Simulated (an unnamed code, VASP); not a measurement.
## One calculation of I, two programs

The input INCAR:

```
SYSTEM = I
ALGO = Normal
EDIFF = 1E-7
ENCUT = 520
GGA = CA
ISIF = 2
ISMEAR = -1
LASPH = .True.
LCHARG = .False.
LREAL = .False.
LWAVE = .False.
NBANDS = 22
NELM = 80
PREC = Accurate
SIGMA = 0.05
```

KPOINTS

```
k-points
0
Gamma
  12 12 5
  0 0 0
```

The input POSCAR:

```
I
1.0
    3.5886574692     -2.1413150360      0.0000000000
    3.5886574692      2.1413150360      0.0000000000
    0.0000000000      0.0000000000      9.6272130010
I
4
Direct
    0.8254264989      0.1745735011      0.1231842597
    0.6745735011      0.3254264989      0.6231842597
    0.1745735011      0.8254264989      0.8768157403
    0.3254264989      0.6745735011      0.3768157403
```

Input for the unnamed code:

```yaml
crystal:
  lattice:
    - [3.5886574692, -2.141315036, 0.0]
    - [3.5886574692, 2.141315036, 0.0]
    - [0.0, 0.0, 9.627213001]
  atoms:
    - { symbol: I, position: [0.8254264989, 0.1745735011, 0.1231842597] }
    - { symbol: I, position: [0.6745735011, 0.3254264989, 0.6231842597] }
    - { symbol: I, position: [0.1745735011, 0.8254264989, 0.8768157403] }
    - { symbol: I, position: [0.3254264989, 0.6745735011, 0.3768157403] }
hamiltonian:
  xc: lda
  pseudopotentials:
    kind: paw
    paw:
      I: "pseudopotentials/I.paw"
basis:
  ecutwfc: 420
  fft_grid_basis: typed
kpoints:
  mp_grid: { grid: [12, 12, 5], shift: [0, 0, 0] }
magnetization:
  spin_polarized: false
scf:
  occupations: { method: fermi_dirac, width: 0.05 }
  lower_state_search: "off"
output:
  stress: true
  write_density: true
  write_potential: true
  elf: true
  volumetric_format: npy
```

Alike in both runs: task single point; functional LDA; k mesh 12 × 12 × 5; occupations fermi-dirac, width 0.05 eV; no spin polarisation.

|  | VASP | unnamed code |
| --- | --- | --- |
| version | VASP 6.6.1 | unnamed code |
| potentials or method | VASP PAW LDA potentials, release 64 (I) | plane waves (420 eV) with PAW, scalar-relativistic |
| plane-wave cutoff (eV) | 520 | 420 |
| valence electrons in the cell | 28 | 68 |

|  | VASP | unnamed code | unnamed code less VASP |
| --- | --- | --- | --- |
| pressure (GPa) | 0.0 | 0.0 | 0.00 |
| traceless stress, the component that is largest in VASP (GPa) | -0.11 | -0.12 | -0.014 |

The unnamed code warns that its potentials were made for another functional, while VASP's fit it. LDA's correlation is that of Perdew and Zunger in VASP and of Perdew and Wang (1992) in the unnamed code. VASP's potentials hold 28 valence electrons a cell and the unnamed code's 68, so a difference there can come from the potentials and not from the codes.

Spin-orbit coupling is off throughout.

Run times:

|  | unnamed code | VASP |
| --- | --- | --- |
| wall time | 24 s | not given |
| run on | 2 threads | 1 core |
| processor | Arm Neoverse V2 | Intel Xeon Platinum 8375C (Ice Lake) |
| launch command | `dft run input.yaml --threads 2 --pin off --max-ram 5120MiB --backend cpu --events-out ev --progress --plain --runs-dir out` | `mpirun -np 1 vasp_std > vasp.out` |

Each time is that of a single run on a shared host, so it is rough. A run may also have computed things that aren't shown. The unnamed code was a development build. These times show the scale of the cost.
